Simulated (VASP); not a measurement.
# Si2P3 (Im-3m) in VASP: relaxation of cell and atoms with PBE

Aim: the relaxation of cell and atoms of Si2P3 with PBE.

Program: VASP 6.6.1. These are calculated values, not measurements. Logs are shortened: lines on timing, memory, paths and dates and some standing lists are left out, and cuts for length are marked.

**1. The cell of the first run**

The structure is cubic, space group Im-3m (No. 229). The conventional cell has a = 7.520 Å, b = 7.520 Å, c = 7.520 Å, α = 90.00°, β = 90.00°, γ = 90.00°. Within 2.5 Å of Si (site symmetry 4/mmm) lie 2 P at 1.87 Å. Within 2.5 Å of Si (site symmetry m-3m) lie 6 P at 1.89 Å. P (site symmetry 4mm) has 2 Si at 1.87 to 1.89 Å within 2.5 Å.

The cell was generated, and may not be a known phase.

**2. Relaxation of cell and atoms, PBE**

Contents of INCAR:

```
SYSTEM = Si2P3
PREC     = Accurate       ! precision mode
ENCUT    = 500            ! plane-wave cutoff, eV
EDIFF    = 1E-7           ! SCF threshold, eV
ISMEAR   = 0              ! smearing method
SIGMA    = 0.2            ! smearing width, eV
LREAL    = .False.        ! projectors in reciprocal space
LASPH    = .True.         ! aspherical terms in the spheres
NELM     = 120            ! most SCF steps
ALGO     = Normal         ! electronic algorithm
ISIF     = 3              ! what is computed and relaxed
LWAVE    = .False.        ! write WAVECAR
LCHARG   = .False.        ! write CHGCAR
GGA      = PE             ! functional
IBRION   = 2              ! ionic algorithm
NSW      = 36             ! ionic steps
EDIFFG   = -0.08          ! ionic threshold
GGA_COMPAT= .False.      
NELMIN   = 4
```

Contents of KPOINTS:

```
Automatic mesh
0
Gamma
  3 3 3
  0 0 0
```

Contents of POSCAR:

```
Si2P3
1.0
   -3.7598628600      3.7598628600      3.7598628600
    3.7598628600     -3.7598628600      3.7598628600
    3.7598628600      3.7598628600     -3.7598628600
Si P
4 6
Direct
    0.0000000000      0.5000000000      0.5000000000
    0.5000000000      0.0000000000      0.5000000000
    0.5000000000      0.5000000000      0.0000000000
    0.0000000000      0.0000000000      0.0000000000
    0.0000000000      0.7485933700      0.7485933700
    0.0000000000      0.2514066300      0.2514066300
    0.7485933700      0.0000000000      0.7485933700
    0.2514066300      0.0000000000      0.2514066300
    0.7485933700      0.7485933700      0.0000000000
    0.2514066300      0.2514066300      0.0000000000
```

Potentials or basis: VASP PAW PBE potentials, release 64 (Si, P).

Started as:

```
$ cat potpaw_PBE.64/Si/POTCAR potpaw_PBE.64/P/POTCAR > POTCAR
$ mpirun -np 1 vasp_std > vasp.out
```

OUTCAR:

```text
SYSTEM = Si2P3
   PREC = Accurate
   ENCUT = 500
   EDIFF = 1E-7
   ISMEAR = 0
   LREAL = .False.
   LASPH = .True.
   NELM = 120
   ISIF = 3
   GGA = PE
   IBRION = 2
   NSW = 36
   EDIFFG = -0.08
   NELMIN = 4

 ion  position               nearest neighbor table
   1  0.000  0.500  0.500-   5 1.87   6 1.87
   2  0.500  0.000  0.500-   7 1.87   8 1.87
   3  0.500  0.500  0.000-   9 1.87  10 1.87
   4  0.000  0.000  0.000-   5 1.89   6 1.89   7 1.89   8 1.89   9 1.89  10 1.89
   5  0.000  0.749  0.749-   1 1.87   4 1.89  10 2.67   8 2.67   7 2.67   9 2.67
   6  0.000  0.251  0.251-   1 1.87   4 1.89   8 2.67  10 2.67   7 2.67   9 2.67
   7  0.749  0.000  0.749-   2 1.87   4 1.89  10 2.67   6 2.67   5 2.67   9 2.67
   8  0.251  0.000  0.251-   2 1.87   4 1.89   6 2.67  10 2.67   5 2.67   9 2.67
   9  0.749  0.749  0.000-   3 1.87   4 1.89   8 2.67   6 2.67   5 2.67   7 2.67
  10  0.251  0.251  0.000-   3 1.87   4 1.89   6 2.67   8 2.67   5 2.67   7 2.67

  LATTYP: Found a body centered cubic cell.
 ALAT       =     7.5197257200

  Lattice vectors:

 A1 = (  -3.7598628600,   3.7598628600,   3.7598628600)
 A2 = (   3.7598628600,  -3.7598628600,   3.7598628600)
 A3 = (   3.7598628600,   3.7598628600,  -3.7598628600)

Analysis of symmetry for initial positions (statically):
=====================================================================
 Subroutine PRICEL returns:
 Original cell was already a primitive cell.

 Routine SETGRP: Setting up the symmetry group for a
 body centered cubic supercell.

 Subroutine GETGRP returns: Found 48 space group operations
 (whereof 48 operations were pure point group operations)
 out of a pool of 48 trial point group operations.

The static configuration has the point symmetry O_h .

Analysis of symmetry for dynamics (positions and initial velocities):
=====================================================================
 Subroutine PRICEL returns:
 Original cell was already a primitive cell.

 Routine SETGRP: Setting up the symmetry group for a
 body centered cubic supercell.

 Subroutine GETGRP returns: Found 48 space group operations
 (whereof 48 operations were pure point group operations)
 out of a pool of 48 trial point group operations.

The dynamic configuration has the point symmetry O_h .

 Subroutine INISYM returns: Found 48 space group operations
 (whereof 48 operations are pure point group operations),
 and found     1 'primitive' translations

----------------------------------------------------------------------------------------

                                     Primitive cell

  volume of cell :     212.6062

  direct lattice vectors                    reciprocal lattice vectors
    -3.759862860  3.759862860  3.759862860     0.000000000  0.132983574  0.132983574
     3.759862860 -3.759862860  3.759862860     0.132983574  0.000000000  0.132983574
     3.759862860  3.759862860 -3.759862860     0.132983574  0.132983574  0.000000000

  length of vectors
     6.512273503  6.512273503  6.512273503     0.188067174  0.188067174  0.188067174

  position of ions in fractional coordinates (direct lattice)
     0.000000000  0.500000000  0.500000000
     0.500000000  0.000000000  0.500000000
     0.500000000  0.500000000  0.000000000
     0.000000000  0.000000000  0.000000000
     0.000000000  0.748593370  0.748593370
     0.000000000  0.251406630  0.251406630
     0.748593370  0.000000000  0.748593370
     0.251406630  0.000000000  0.251406630
     0.748593370  0.748593370  0.000000000
     0.251406630  0.251406630  0.000000000

  ion indices of the primitive-cell ions
   primitive index   ion index
                 1           1
                 2           2
                 3           3
                 4           4
                 5           5
                 6           6
                 7           7
                 8           8
                 9           9
                10          10

----------------------------------------------------------------------------------------

 KPOINTS: Automatic mesh

Automatic generation of k-mesh.
 Grid dimensions read from file:
 generate k-points for:    3    3    3

 Generating k-lattice:

  Cartesian coordinates                     Fractional coordinates (reciprocal lattice)
     0.000000000  0.044327858  0.044327858     0.333333333  0.000000000  0.000000000
     0.044327858  0.000000000  0.044327858     0.000000000  0.333333333  0.000000000
     0.044327858  0.044327858  0.000000000     0.000000000  0.000000000  0.333333333

  Length of vectors
     0.062689058  0.062689058  0.062689058

  Shift w.r.t. Gamma in fractional coordinates (k-lattice)
     0.000000000  0.000000000  0.000000000

 Subroutine IBZKPT returns following result:
 ===========================================

 Found      4 irreducible k-points:

 Following reciprocal coordinates:
            Coordinates               Weight
  0.000000  0.000000  0.000000      1.000000
  0.333333  0.000000  0.000000     12.000000
  0.333333  0.333333  0.000000      8.000000
 -0.333333  0.333333  0.333333      6.000000
   k-points           NKPTS =      4   k-points in BZ     NKDIM =      4   number of bands    NBANDS=     29
   number of dos      NEDOS =    301   number of ions     NIONS =     10
   total plane-waves  NPLWV = 110592
   dimension x,y,z NGX =    48 NGY =   48 NGZ =   48
   dimension x,y,z NGXF=    96 NGYF=   96 NGZF=   96
   ions per type =               4   6
   NGX,Y,Z   is equivalent  to a cutoff of  12.25, 12.25, 12.25 a.u.
   NGXF,Y,Z  is equivalent  to a cutoff of  24.51, 24.51, 24.51 a.u.
 SYSTEM =  Si2P3
   PREC   = accura    normal or accurate (medium, high low for compatibility)
   ISTART =      0    job   : 0-new  1-cont  2-samecut
   ICHARG =      2    charge: 1-file 2-atom 10-const
   ISPIN  =      1    spin polarized calculation?
   LNONCOLLINEAR =      F non collinear calculations
   LSORBIT =      F    spin-orbit coupling
   LASPH  =      T    aspherical Exc in radial PAW
   ENCUT  =  500.0 eV  36.75 Ry    6.06 a.u.  11.87 11.87 11.87*2*pi/ulx,y,z
   NELM   =    120;   NELMIN=  4; NELMDL= -5     # of ELM steps
   EDIFF  = 0.1E-06   stopping-criterion for ELM
   LREAL  =      F    real-space projection
   EDIFFG = -.8E-01   stopping-criterion for IOM
   NSW    =     36    number of steps for IOM
   IBRION =      2    ionic relax: 0-MD 1-quasi-New 2-CG
   NFREE  =      1    steps in history (QN), initial steepest desc. (CG)
   ISIF   =      3    stress and relaxation
   ISYM   =      2    0-nonsym 1-usesym 2-fastsym
   POTIM  = 0.5000    time-step for ionic-motion
   TEBEG  =    0.0;   TEEND  =   0.0 temperature during run
   PSTRESS=    0.0 pullay stress
   NELECT =      46.0000    total number of electrons
   NUPDOWN=      -1.0000    fix difference up-down
   EMIN   =  10.00;   EMAX   =-10.00  energy-range for DOS
   EFERMI =   0.00;   METHOD = LEGACY
   ISMEAR =     0;   SIGMA  =   0.20  broadening in eV -4-tet -1-fermi 0-gaus
   EFERMI_NEDOS =   21; number of points for ismear=-14 and -15
   IALGO  =     38    algorithm
   IMIX   =      4    mixing-type and parameters
     AMIX     =   0.40;   BMIX     =  1.00
     AMIX_MAG =   1.60;   BMIX_MAG =  1.00
  volume/ion in A,a.u.               =      21.26       143.47
  Fermi-wavevector in a.u.,A,eV,Ry     =   0.982808  1.857238 13.142030  0.965912
  Thomas-Fermi vector in A             =   2.113919
   LORBIT       =      0    0 simple, 1 ext, 2 COOP (PROOUT), +10 PAW based schemes
   GGA     = PE    functional components
   LHFCALC =     F    Hartree Fock is set to
   AEXX    =    0.0000 exact exchange contribution
   IVDW    =     0    specifies the selected vdW correction
   LEPSILON=     F    determine dielectric tensor
   LRPA    =     F    only Hartree local field effects (RPA)
 conjugate gradient relaxation of ions
 non-spin polarized calculation
 Gauss-broadening in eV      SIGMA  =   0.20
  energy-cutoff  :      500.00
  volume of cell :      212.61
 maximum number of plane-waves:      5426
   NGX = 23   NGY = 23   NGZ = 23

--------------------------------------- Ionic step        1  -------------------------------------------

 number of electron      45.9999994 magnetization

 Free energy of the ion-electron system (eV)
  ---------------------------------------------------
  ext. energy  EPLUGINS =         0.00000000
  ---------------------------------------------------
  free energy    TOTEN  =       -29.21291218 eV

  energy without entropy =      -29.05197569  energy(sigma->0) =      -29.13244394

 E-fermi :   4.6298     XC(G=0):  -8.8517

 val. band max:        4.5919691768   @ k =  -0.3333   0.3333   0.3333
 cond. band min:       4.7957588787   @ k =   0.3333   0.0000   0.0000
 fundamental gap:      0.2037897018
 Fermi energy:         4.6297913178

 k-point     1 :       0.0000    0.0000    0.0000
  band No.  band energies     occupation
      1     -12.2601      2.00000
      2      -7.8675      2.00000
      3      -7.8675      2.00000
      4      -7.8675      2.00000
      5      -7.1725      2.00000
      6      -7.1725      2.00000
[... 158 lines left out ...]
  energy  without entropy=      -29.0519756915  energy(sigma->0) =      -29.13244394

--------------------------------------- Ionic step        2  -------------------------------------------

 number of electron      46.0000020 magnetization

 E-fermi :  -0.7156     XC(G=0):  -6.2645

 val. band max:       -0.7665105213   @ k =   0.3333   0.3333   0.0000
 cond. band min:      -0.6733549489   @ k =   0.3333   0.3333   0.0000
 fundamental gap:      0.0931555723
 Fermi energy:        -0.7155848104

 k-point     1 :       0.0000    0.0000    0.0000
  band No.  band energies     occupation
      1     -11.7194      2.00000
      2     -11.1266      2.00000
      3     -11.1266      2.00000
      4     -10.2444      2.00000
      5     -10.2444      2.00000
      6     -10.2444      2.00000
[... 422 lines left out ...]
  energy  without entropy=      -41.2094179542  energy(sigma->0) =      -41.31990126

--------------------------------------- Ionic step        9  -------------------------------------------

 number of electron      45.9999991 magnetization

 Free energy of the ion-electron system (eV)
  ---------------------------------------------------
  ext. energy  EPLUGINS =         0.00000000
  ---------------------------------------------------
  free energy    TOTEN  =       -41.47543746 eV

  energy without entropy =      -41.25833192  energy(sigma->0) =      -41.36688469

 E-fermi :   0.5273     XC(G=0):  -6.9710

 val. band max:        0.4738932318   @ k =   0.3333   0.3333   0.0000
 cond. band min:       0.6771403001   @ k =  -0.3333   0.3333   0.3333
 fundamental gap:      0.2032470683
 Fermi energy:         0.5272954305

 k-point     1 :       0.0000    0.0000    0.0000
  band No.  band energies     occupation
      1     -11.7457      2.00000
      2     -10.0355      2.00000
      3     -10.0355      2.00000
      4      -9.5459      2.00000
      5      -9.5459      2.00000
      6      -9.5459      2.00000
[... 154 lines left out ...]
  FREE ENERGIE OF THE ION-ELECTRON SYSTEM (eV)
  ---------------------------------------------------
  free  energy   TOTEN  =       -41.4754374644 eV

  energy  without entropy=      -41.2583319170  energy(sigma->0) =      -41.36688469

 reached required accuracy - stopping structural energy minimisation
```

Wall time 3.9 min (1 thread of Intel Xeon 8481C, shared host); peak memory 0.32 GiB.

Results:

* Free energy: -41.4754 eV
* Relaxed volume: 35.18 Å³/atom
* Relaxed cell: a = 7.702 Å, b = 7.702 Å, c = 7.702 Å, α = 109.47°, β = 109.47°, γ = 109.47°
* Space group after relaxing (to 0.1 Å): Im-3m (No. 229)
* Energy gained by relaxing: 1226.3 meV/atom
* Ionic steps: 9
* Pressure after relaxing: 0.0 GPa
* Largest force after relaxing: 0.020 eV/Å
* Band gap on the k mesh: zero (bands 23 and 24 overlap by 0.79 eV)

Forces on the atoms (eV/Å):
```
Si   0.000  0.000  0.000
Si   0.000  0.000  0.000
Si   0.000  0.000  0.000
Si   0.000  0.000  0.000
P    0.020  0.000  0.000
P   -0.020  0.000  0.000
P    0.000  0.020  0.000
P    0.000 -0.020  0.000
P    0.000  0.000  0.020
P    0.000  0.000 -0.020
```

The path:
```
step  energy change (eV)  largest force (eV/Å)  pressure (GPa)  volume (Å³)
   1              0.0000                4.7399           41.63       212.61
   2            -11.2927                0.4180           -2.14       431.93
   3            -11.8294                1.7032            3.13       335.51
   4            -11.9131                1.3526            0.75       368.27
   5            -11.9232                1.4163            1.05       363.60
   6            -12.1059                0.0592           -1.72       379.49
   7            -12.1351                0.2808           -1.06       374.88
   8            -12.2175                0.1950           -0.66       364.84
   9            -12.2625                0.0197            0.03       351.75
```

Final structure:
```xyz
10
Lattice="-4.4469 4.4469 4.4469 4.4469 -4.4469 4.4469 4.4469 4.4469 -4.4469" Properties=species:S:1:pos:R:3 pbc="T T T"
Si    4.4469    0.0000    0.0000
Si    0.0000    4.4469    0.0000
Si    0.0000    0.0000    4.4469
Si    0.0000    0.0000    0.0000
P     6.5297    0.0000    0.0000
P     2.3641    0.0000    0.0000
P     0.0000    6.5297    0.0000
P     0.0000    2.3641    0.0000
P     0.0000    0.0000    6.5297
P     0.0000    0.0000    2.3641
```

Levels at points of the mesh, in eV from the Fermi level:
```tsv
k point	band 20	band 21	band 22	band 23	band 24	band 25
(0.00, 0.00, 0.00)	-0.94	-0.94	-0.94	0.70	0.70	0.70
```

Caveat: the k points lie up to 0.33 Å⁻¹ apart in the final cell, too coarse for converged energies and pressures of a metal; the volume moved by over 15 % at a fixed basis, so the end points are rough.

The gap in the log of VASP goes by the Fermi energy; the results here count the filled bands.